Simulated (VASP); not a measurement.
# GaP: single point with PBE

Crystal: GaP.

```xyz
2
Lattice="3.8677 0.0000 0.0000 0.0000 5.4698 0.0000 -1.9339 2.7349 1.9614" Properties=species:S:1:pos:R:3 pbc="T T T"
Ga    0.0000    0.0000    0.0000
P     1.9339    1.3674    0.0000
```

| Item | Value |
| --- | --- |
| Program | VASP 6.6.1 |
| Task | single point |
| Functional | PBE |
| Potentials or basis | VASP PAW PBE potentials, release 64 (Ga_d, P) |
| Cutoff | 520 eV |
| k mesh | 7 × 5 × 13 |
| Occupations | gaussian, width 0.02 eV |
| Spin | no spin polarisation |

```json
{
 "Pressure": "0.4 GPa",
 "Largest force": "0.097 eV/Å",
 "Band gap on the k mesh": "1.59 eV, direct"
}
```

Forces in eV/Å, atoms in the order of the input:
```
Ga   0.000 -0.097  0.000
P    0.000  0.097  0.000
```

Stress tensor (GPa, compression positive):
```
 1.50  0.00  0.00
 0.00  0.76 -0.01
 0.00 -0.01 -0.92
```

Levels at points of the mesh, in eV from the valence-band top:
```
           k point  band 5  band 6  band 7  band 8  band 9  band 10  band 11  band 12  band 13  band 14
(0.00, 0.00, 0.00)  -14.44  -12.33   -0.06   -0.02    0.00     1.59     3.78     3.87     3.98     8.68
```

It took 86 s on 1 thread of Intel(R) Xeon(R) 6975P-C (Granite Rapids), with other jobs on the host, peak memory 0.29 GiB.

A k mesh can miss the band edges.
